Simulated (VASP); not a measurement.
A run of VASP 6.6.1 is set up as follows.

Contents of POSCAR:

```
CdTe
1.0
    0.1190431364      3.3005995990      3.3005995990
    3.3005995990      0.1190431364      3.3005995990
    3.3005995990      3.3005995990      0.1190431364
Cd Te
1 1
Direct
    0.0037127859      0.0037127859      0.0037127859
    0.2462872141      0.2462872141      0.2462872141
```

Contents of INCAR.step1:

```
ALGO = Normal
EDIFF = 1E-5
ENCUT = 520
GGA = PE
ISIF = 2
ISMEAR = 0
LASPH = T
LCHARG = F
LREAL = F
LWAVE = T
NBANDS = 16
NELM = 60
PREC = Accurate
SIGMA = 0.01
```

File INCAR.step2:

```
ALGO = Normal
EDIFF = 1E-6
ENCUT = 520
GGA = PE
HFSCREEN = 0.2079
ISIF = 2
ISMEAR = 0
ISTART = 1
LASPH = T
LCHARG = F
LHFCALC = T
LREAL = F
LWAVE = F
NBANDS = 16
NELM = 60
PREC = Accurate
PRECFOCK = Normal
SIGMA = 0.01
```

KPOINTS

```
k-points
0
Gamma
  4 4 4
```

Potentials or basis: VASP PAW PBE potentials, release 64 (Cd, Te).

The run is started by

```sh
$ cat potpaw_PBE.64/Cd/POTCAR potpaw_PBE.64/Te/POTCAR > POTCAR
$ cp INCAR.step1 INCAR
$ mpirun -np 1 vasp_std > vasp.out
$ cp INCAR.step2 INCAR
$ mpirun -np 1 vasp_std > vasp.out
```

(1) Predict the pressure.

(2) Estimate the largest force.

(3) What does it give for the band gap on the k mesh?

## Answers

(1) 1.8 GPa.

(2) 0.015 eV/Å.

(3) 1.41 eV.

Caveat: the k points lie up to 0.43 Å⁻¹ apart; the cell differs from its parent crystal (epitaxial 111 strain -3.0%); the PAW data sets were made with another functional, which shifts forces and pressure a little; spin-orbit coupling is left out, which moves the levels of the heavy elements.

Run time: the HSE06 single point behind this (2 atoms in its input) needed 8.1 min of wall time on one MPI rank of AMD EPYC 9R45 (Zen 5). The host was shared, so the time is rough.
